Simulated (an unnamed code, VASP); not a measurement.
**InPd in VASP and in the unnamed code**

Contents of INCAR:

```
SYSTEM = InPd
PREC = Accurate
ENCUT = 500
EDIFF = 1E-7
ISMEAR = 0
SIGMA = 0.1
LREAL = .False.
LASPH = .True.
NELM = 120
ALGO = Normal
ISIF = 3
LWAVE = .False.
LCHARG = .False.
GGA = PE
IBRION = 2
NSW = 80
EDIFFG = -0.01
GGA_COMPAT = .False.
NELMIN = 4
```

Contents of KPOINTS:

```
regular mesh
0
Gamma
  12 12 12
  0 0 0
```

The input POSCAR:

```
InPd
1.0
    3.3049458636      0.0000000000      0.0000000000
    0.0000000000      3.3049458636      0.0000000000
    0.0000000000      0.0000000000      3.3049458636
In Pd
1 1
Direct
    0.5000000000      0.5000000000      0.5000000000
    0.0000000000      0.0000000000      0.0000000000
```

Input for the unnamed code:

```yaml
crystal:
  lattice:
    - [3.3049458636, 0.0, 0.0]
    - [0.0, 3.3049458636, 0.0]
    - [0.0, 0.0, 3.3049458636]
  atoms:
    - { symbol: In, position: [0.5, 0.5, 0.5] }
    - { symbol: Pd, position: [0.0, 0.0, 0.0] }
basis:
  ecutwfc: 420
kpoints:
  mp_grid: { grid: [12, 12, 12] }
hamiltonian:
  xc: pbe
scf:
  occupations: { method: gaussian, width: 0.1 }
output:
  forces: true
  stress: true
  eigenvalues: true
relax:
  adjacent_minimum: "off"
  f_tol: 0.01
  max_steps: 60
  cell: { stress_tol: 0.1 }
```

Alike in both runs: task relaxation of cell and atoms; functional PBE; k mesh 12 × 12 × 12; occupations gaussian, width 0.1 eV; no spin polarisation.

|  | VASP | unnamed code |
| --- | --- | --- |
| version | VASP 6.6.1 | unnamed code |
| potentials or method | VASP PAW PBE potentials, release 64 (In_d, Pd), cutoff 500 eV | scalar-relativistic, plane waves, PAW |
| valence electrons in the cell | 23 | 31 |

|  | VASP | unnamed code | unnamed code less VASP |
| --- | --- | --- | --- |
| gap on the k mesh at the Fermi level, each at its own relaxed structure (eV) | none | none | - |
| relaxed volume (Å³/atom) | 18.08 | 18.05 | -0.032 |
| relaxed cell length with the largest relative difference (Å) | 3.307 | 3.305 | -0.0019 |

A gap of «none» marks a metal or a gap that the smearing closes. VASP's potentials hold 23 valence electrons a cell and the unnamed code's 31, so a difference there can come from the potentials and not from the codes.
